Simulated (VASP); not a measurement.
# ZrB2 (I4/mmm) in VASP: relaxation of cell and atoms with PBE

Aim: the relaxation of cell and atoms of ZrB2 with PBE.

All numbers are computed with VASP 6.6.1; they aren't measurements. Logs are shortened: lines on timing, memory, paths and dates and some standing lists are left out, and cuts for length are marked.

### Step 1. The cell of the first run

It takes space group I4/mmm (No. 139, tetragonal). The conventional cell has a = 3.458 Å, b = 3.458 Å, c = 6.327 Å, α = 90.00°, β = 90.00°, γ = 90.00°. Within 3.2 Å of Zr (site symmetry 4/mmm) lie 10 B at 2.39 to 2.57 Å. Within 2.1 Å of B (site symmetry 4mm) lie 1 B at 1.56 Å.

### Step 2. Relaxation of cell and atoms, PBE

File INCAR:

```
SYSTEM = ZrB2
PREC = Accurate
ENCUT = 600
EDIFF = 1E-6
ISMEAR = 0
SIGMA = 0.1
LREAL = .False.
LASPH = .True.
NELM = 100
ALGO = Normal
ISIF = 3
LWAVE = .False.
LCHARG = .False.
GGA = PE
IBRION = 2
NSW = 100
EDIFFG = -0.01
```

File KPOINTS:

```
Automatic mesh
0
Gamma
  18 18 18
  0 0 0
```

File POSCAR:

```
ZrB2
1.0
   -1.7292197595      1.7292197595      3.1637098709
    1.7292197595     -1.7292197595      3.1637098709
    1.7292197595      1.7292197595     -3.1637098709
Zr B
1 2
Direct
    0.0000000000      0.0000000000      0.0000000000
    0.6229712790      0.6229712790      0.0000000000
    0.3770287210      0.3770287210      0.0000000000
```

Potentials or basis: VASP PAW PBE potentials, release 64 (Zr_sv, B).

Launch:

```console
$ cat potpaw_PBE.64/Zr_sv/POTCAR potpaw_PBE.64/B/POTCAR > POTCAR
$ mpirun -np 1 vasp_std > vasp.out
```

OUTCAR:

```text
SYSTEM = ZrB2
   PREC = Accurate
   ENCUT = 600
   EDIFF = 1E-6
   ISMEAR = 0
   LREAL = .False.
   LASPH = .True.
   NELM = 100
   ISIF = 3
   GGA = PE
   IBRION = 2
   NSW = 100
   EDIFFG = -0.01

 ion  position               nearest neighbor table
   1  0.000  0.000  0.000-   2 2.39   3 2.39   2 2.57   2 2.57   3 2.57   3 2.57   2 2.57   2 2.57
                             3 2.57   3 2.57
   2  0.623  0.623  0.000-   3 1.56   1 2.39   1 2.57   1 2.57   1 2.57   1 2.57
   3  0.377  0.377  0.000-   2 1.56   1 2.39   1 2.57   1 2.57   1 2.57   1 2.57

  LATTYP: Found a body centered tetragonal cell.
 ALAT       =     3.4584395190
 C/A-ratio  =     1.8295591717

  Lattice vectors:

 A1 = (  -1.7292197595,   1.7292197595,   3.1637098709)
 A2 = (   1.7292197595,  -1.7292197595,   3.1637098709)
 A3 = (   1.7292197595,   1.7292197595,  -3.1637098709)

Analysis of symmetry for initial positions (statically):
=====================================================================
 Subroutine PRICEL returns:
 Original cell was already a primitive cell.

 Routine SETGRP: Setting up the symmetry group for a
 body centered tetragonal supercell.

 Subroutine GETGRP returns: Found 16 space group operations
 (whereof 16 operations were pure point group operations)
 out of a pool of 16 trial point group operations.

The static configuration has the point symmetry D_4h.

Analysis of symmetry for dynamics (positions and initial velocities):
=====================================================================
 Subroutine PRICEL returns:
 Original cell was already a primitive cell.

 Routine SETGRP: Setting up the symmetry group for a
 body centered tetragonal supercell.

 Subroutine GETGRP returns: Found 16 space group operations
 (whereof 16 operations were pure point group operations)
 out of a pool of 16 trial point group operations.

The dynamic configuration has the point symmetry D_4h.

 Subroutine INISYM returns: Found 16 space group operations
 (whereof 16 operations are pure point group operations),
 and found     1 'primitive' translations

----------------------------------------------------------------------------------------

                                     Primitive cell

  volume of cell :      37.8405

[... 103 lines left out ...]
   EMIN   =  10.00;   EMAX   =-10.00  energy-range for DOS
   EFERMI =   0.00;   METHOD = LEGACY
   ISMEAR =     0;   SIGMA  =   0.10  broadening in eV -4-tet -1-fermi 0-gaus
   EFERMI_NEDOS =   21; number of points for ismear=-14 and -15
   IALGO  =     38    algorithm
   IMIX   =      4    mixing-type and parameters
     AMIX     =   0.40;   BMIX     =  1.00
     AMIX_MAG =   1.60;   BMIX_MAG =  1.00
  volume/ion in A,a.u.               =      12.61        85.12
  Fermi-wavevector in a.u.,A,eV,Ry     =   1.277948  2.414972 22.220384  1.633152
  Thomas-Fermi vector in A             =   2.410519
   LORBIT       =      0    0 simple, 1 ext, 2 COOP (PROOUT), +10 PAW based schemes
   GGA     = PE    functional components
   LHFCALC =     F    Hartree Fock is set to
   AEXX    =    0.0000 exact exchange contribution
   IVDW    =     0    specifies the selected vdW correction
   LEPSILON=     F    determine dielectric tensor
   LRPA    =     F    only Hartree local field effects (RPA)
 conjugate gradient relaxation of ions
 non-spin polarized calculation
 Gauss-broadening in eV      SIGMA  =   0.10
  energy-cutoff  :      600.00
  volume of cell :       37.84
 maximum number of plane-waves:      1286
   NGX = 15   NGY = 15   NGZ = 15

--------------------------------------- Ionic step        1  -------------------------------------------

 number of electron      18.0000000 magnetization

 Free energy of the ion-electron system (eV)
  ---------------------------------------------------
  ext. energy  EPLUGINS =         0.00000000
  ---------------------------------------------------
  free energy    TOTEN  =       -21.68699362 eV

  energy without entropy =      -21.68041621  energy(sigma->0) =      -21.68370492

------------------------ aborting loop because EDIFF is reached ----------------------------------------

  FORCE on cell =-STRESS in cart. coord.  units (eV):
  Direction    XX          YY          ZZ          XY          YZ          ZX
  --------------------------------------------------------------------------------------
  -------------------------------------------------------------------------------------
  Total        0.1236831      0.1236831     -0.0706027      0.0000000      0.0000000      0.0000000
  in kB        5.2367747      5.2367747     -2.9893384      0.0000000      0.0000000      0.0000000
  external PRESSURE =       2.4947370 kB  Pullay stress =       0.0000000 kB
[... 135 lines left out ...]
--------------------------------------- Ionic step        5  -------------------------------------------

 number of electron      18.0000000 magnetization

 Free energy of the ion-electron system (eV)
  ---------------------------------------------------
  ext. energy  EPLUGINS =         0.00000000
  ---------------------------------------------------
  free energy    TOTEN  =       -21.68732939 eV

  energy without entropy =      -21.68065071  energy(sigma->0) =      -21.68399005

 E-fermi :   7.2600     XC(G=0): -11.3823

 val. band max:        7.2540434435   @ k =  -0.1111  -0.3333   0.1111
 cond. band min:       7.2615830113   @ k =   0.4444   0.2222   0.1667
 fundamental gap:      0.0075395678
 Fermi energy:         7.2600170396

 k-point     1 :       0.0000    0.0000    0.0000
  band No.  band energies     occupation
      1     -41.1061      2.00000
      2     -19.0926      2.00000
      3     -19.0399      2.00000
      4     -19.0399      2.00000
      5      -3.1627      2.00000
      6       3.2532      2.00000
      7       6.9412      1.99999
      8       6.9412      1.99999
      9       7.1892      1.68313
     10       7.8421      0.00000
     11       8.4569      0.00000
     12       8.4569      0.00000
     13       9.9865      0.00000
[... 354 lines left out ...]
  band No.  band energies     occupation
      1     -41.0953      2.00000
      2     -19.1772      2.00000
      3     -19.1060      2.00000
      4     -19.0395      2.00000
      5      -2.4419      2.00000
      6       3.2111      2.00000
      7       5.2919      2.00000
      8       5.8051      2.00000
      9       6.2493      2.00000
     10       7.5677      0.00001
     11       9.2904      0.00000
     12       9.8206      0.00000
     13      12.6297      0.00000

 [... further k-points ...]
[... 5 lines left out ...]
  --------------------------------------------------------------------------------------
  -------------------------------------------------------------------------------------
  Total       -0.0029637     -0.0029637     -0.0062053      0.0000000      0.0000000      0.0000000
  in kB       -0.1252725     -0.1252725     -0.2622907      0.0000000      0.0000000      0.0000000
  external PRESSURE =      -0.1709452 kB  Pullay stress =       0.0000000 kB
[... 18 lines left out ...]
  FREE ENERGIE OF THE ION-ELECTRON SYSTEM (eV)
  ---------------------------------------------------
  free  energy   TOTEN  =       -21.6873293860 eV

  energy  without entropy=      -21.6806507137  energy(sigma->0) =      -21.68399005

 reached required accuracy - stopping structural energy minimisation
```

OSZICAR:

```text
N       E                     dE             d eps       ncg     rms          rms(c)
DAV:   1     0.122571771883E+03    0.12257E+03   -0.10418E+04 12480   0.150E+03
DAV:   2    -0.186522618795E+02   -0.14122E+03   -0.13597E+03 14781   0.341E+02
DAV:   3    -0.251400340477E+02   -0.64878E+01   -0.63135E+01 21352   0.630E+01
DAV:   4    -0.253085157335E+02   -0.16848E+00   -0.16835E+00 15766   0.882E+00
[... 34 lines left out ...]
DAV:   1    -0.216874950029E+02   -0.22931E-03   -0.55215E-03 12580   0.724E-01    0.799E-02
DAV:   2    -0.216873503314E+02    0.14467E-03   -0.43109E-04 15751   0.169E-01    0.269E-02
DAV:   3    -0.216873322359E+02    0.18096E-04   -0.41399E-05 18910   0.529E-02    0.112E-02
DAV:   4    -0.216873296079E+02    0.26280E-05   -0.77436E-06 15767   0.221E-02    0.331E-03
DAV:   5    -0.216873293860E+02    0.22194E-06   -0.85305E-07  8595   0.780E-03
   5 F= -.21687329E+02 E0= -.21683990E+02  d E =-.249472E-04
```

CONTCAR:

```text
ZrB2
   1.00000000000000
    -1.7318009262077378    1.7318009262077378    3.1596371857417229
     1.7318009262077378   -1.7318009262077378    3.1596371857417229
     1.7318009262077378    1.7318009262077378   -3.1596371857417229
  Zr              B
     1     2
Direct
     0.0000000000000000    0.0000000000000000    0.0000000000000000
     0.6232562131615470    0.6232562131615470    0.0000000000000000
     0.3767437868384531    0.3767437868384531    0.0000000000000000

  0.00000000E+00  0.00000000E+00  0.00000000E+00
  0.00000000E+00  0.00000000E+00  0.00000000E+00
  0.00000000E+00  0.00000000E+00  0.00000000E+00
```

Wall time 11 min (1 thread of AMD EPYC 7R43 (Zen 3), shared host); peak memory 0.42 GiB.

What came out:

```yaml
Free_energy: -21.6873 eV
Relaxed_volume: 12.63 Å³/atom
Relaxed_cell: a = 3.998 Å, b = 3.998 Å, c = 3.998 Å, α = 128.66°, β = 128.66°, γ = 75.56°
Space_group_after_relaxing_to_0.1_Å: I4/mmm (No. 139)
Energy_gained_by_relaxing: 0.1 meV/atom
Ionic_steps: 5
Pressure_after_relaxing: 0.0 GPa
Band_gap_on_the_k_mesh: zero (bands 9 and 10 overlap by 1.71 eV)
```

Forces in eV/Å, atoms in the order of the input:
```
Zr   0.000  0.000  0.000
B    0.000  0.000  0.002
B    0.000  0.000 -0.002
```

The path:
```tsv
step	energy change (eV)	largest force (eV/Å)	pressure (GPa)	volume (Å³)
1	0.0000	0.0590	0.25	37.84
2	-0.0002	0.0529	-0.27	37.95
3	-0.0003	0.0179	-0.10	37.91
4	-0.0003	0.0372	0.13	37.89
5	-0.0003	0.0023	-0.02	37.90
```

Final structure:
```yaml
crystal:
  lattice:
    - [-1.73180, 1.73180, 3.15964]
    - [1.73180, -1.73180, 3.15964]
    - [1.73180, 1.73180, -3.15964]
  atoms:
    - { symbol: Zr, position: [0.00000, 0.00000, 0.00000] }
    - { symbol: B, position: [0.62326, 0.62326, 0.00000] }
    - { symbol: B, position: [0.37674, 0.37674, 0.00000] }
```
